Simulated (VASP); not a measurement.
Here is a VASP 6.6.1 calculation.

File INCAR:

```
SYSTEM = Ta3BiO3
PREC     = Accurate       ! precision mode
ENCUT    = 600            ! plane-wave cutoff, eV
EDIFF    = 1E-6           ! SCF threshold, eV
ISMEAR   = 0              ! smearing method
SIGMA    = 0.15           ! smearing width, eV
LREAL    = .False.        ! projectors in reciprocal space
LASPH    = .True.         ! aspherical terms in the spheres
NELM     = 120            ! most SCF steps
ALGO     = Normal         ! electronic algorithm
ISIF     = 2              ! what is computed and relaxed
LWAVE    = .False.        ! write WAVECAR
LCHARG   = .False.        ! write CHGCAR
GGA      = PE             ! functional
NBANDS   = 42             ! bands
GGA_COMPAT= .False.
```

Contents of KPOINTS:

```
Automatic mesh
0
Gamma
  3 3 2
  0 0 0
```

POSCAR

```
Ta3BiO3
1.0
    5.6676895967      0.0000000032      0.0000000000
   -2.8338448011      4.9083631699      0.0000000000
    0.0000000000      0.0000000000      3.9610906952
Ta Bi O
3 1 3
Direct
    0.4999942966      0.0000000000      0.5000000000
    0.0000000000      0.4999942966      0.5000000000
    0.5000057034      0.5000057034      0.5000000000
    0.0000000000      0.0000000000      0.5000000000
    0.3333333333      0.6666666667      0.0000000000
    0.6666666667      0.3333333333      0.0000000000
    0.0000000000      0.0000000000      0.0000000000
```

Potentials or basis: VASP PAW PBE potentials, release 64 (Ta_pv, Bi_d, O).

The run is started by

```console
$ cat potpaw_PBE.64/Ta_pv/POTCAR potpaw_PBE.64/Bi_d/POTCAR potpaw_PBE.64/O/POTCAR > POTCAR
$ mpirun -np 1 vasp_std > vasp.out
```

Task: Predict the band gap on the k mesh.

Result: Zero (bands 33 and 34 overlap by 0.04 eV).

Task: Predict the pressure.

Result: 0.3 GPa.

Stress tensor (GPa, compression positive):
```
0.27 0.00 0.00
0.00 0.27 0.00
0.00 0.00 0.36
```

Caveat: the k points lie up to 0.79 Å⁻¹ apart; spin-orbit coupling is left out, which moves the levels of the heavy elements.

Cost: the PBE single point behind this (7 atoms in its input) needed 57 s of wall time on one MPI rank of Intel Xeon 8481C. The host was shared, so the time is rough.
